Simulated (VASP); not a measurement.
Write the native input for VASP 6.6.1 that does the following.

```
Task                   : single point
Functional             : LDA
Potentials or basis    : VASP PAW LDA potentials, release 64 (La, Mg)
Cutoff                 : 520 eV
k mesh                 : 5 × 5 × 5
Occupations            : methfessel-paxton, width 0.15 eV
Spin                   : no spin polarisation
Dipole correction      : no
Further INCAR settings : ALGO = Normal; EDIFF = 1e-06; NBANDS = 16
```

The structure of LaMg3 lies in POSCAR:

```
LaMg3
1.0
    4.7526530000      0.0000000000      0.0000000000
    0.0000000000      4.7526530000      0.0000000000
    0.0000000000      0.0000000000      4.9668650000
La Mg
1 3
Direct
    0.0210408797      0.0000000000      0.0000000000
    0.5000000000      0.0000000000      0.5000000000
    0.5000000000      0.5000000000      0.0000000000
    0.0000000000      0.5000000000      0.5000000000
```

One way to write it, as run:

INCAR

```
SYSTEM = LaMg3
ALGO = Normal ; EDIFF = 1E-6
ENCUT = 520 ; ISIF = 2
ISMEAR = 1 ; LASPH = .TRUE.
LCHARG = .TRUE. ; LELF = .TRUE.
LREAL = .FALSE. ; LVHAR = .TRUE.
LWAVE = .FALSE. ; NBANDS = 16
NELM = 80 ; PREC = Accurate
SIGMA = 0.15
```

KPOINTS

```
k-points
0
G
  5 5 5
  0 0 0
```

Potentials or basis: VASP PAW LDA potentials, release 64 (La, Mg).

The run is started by

```sh
$ cat potpaw_LDA.64/La/POTCAR potpaw_LDA.64/Mg/POTCAR > POTCAR
$ mpirun -np 1 vasp_std > vasp.out
```

It gave:

| Quantity | Value |
| --- | --- |
| Pressure | -2.5 GPa |
| Largest force | 0.460 eV/Å |

Run time: 31 s on 1 thread of Intel(R) Xeon(R) Platinum 8375C CPU @ 2.90GHz (Ice Lake), with other jobs on the host, peak memory 0.22 GiB.
